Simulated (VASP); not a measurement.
Here is a VASP 6.6.1 calculation.

The input INCAR:

```
PREC = Accurate ; ENCUT = 500
EDIFF = 1E-6 ; ISMEAR = 0
SIGMA = 0.05 ; LREAL = F
LASPH = T ; NELM = 200
ALGO = Normal ; ISIF = 2
LWAVE = F ; LCHARG = F
MAGMOM = 0 0 0 0 0 0 ; LORBIT = 11
LSORBIT = T ; GGA_COMPAT = F
LORBMOM = T ; GGA = PE
NBANDS = 30
```

Contents of KPOINTS:

```
regular mesh
0
Gamma
  6 6 6
```

Contents of POSCAR:

```
GaAs
1.0
    0.0000000000      2.8718388288      2.8718388288
    2.8718388288      0.0000000000      2.8718388288
    2.8718388288      2.8718388288      0.0000000000
Ga As
1 1
Direct
    0.0000000000      0.0000000000      0.0000000000
    0.2500000000      0.2500000000      0.2500000000
```

Potentials or basis: VASP PAW PBE potentials, release 64 (Ga_d, As).

Launch:

```console
$ cat potpaw_PBE.64/Ga_d/POTCAR potpaw_PBE.64/As/POTCAR > POTCAR
$ mpirun -np 1 vasp_ncl > vasp.out
```

Question: Predict the pressure.

Answer: 0.2 GPa.

Question: Estimate the net moment.

Answer: 0.00 μB per cell.

Moments on the atoms (μB; x, y, z):
```
Ga  0.00 0.00 0.00
As  0.00 0.00 0.00
```

Timing: the PBE single point with spin-orbit coupling behind this (2 atoms in its input) needed 1.7 min on one MPI rank of Intel Xeon 8481C. The host was shared with other jobs.
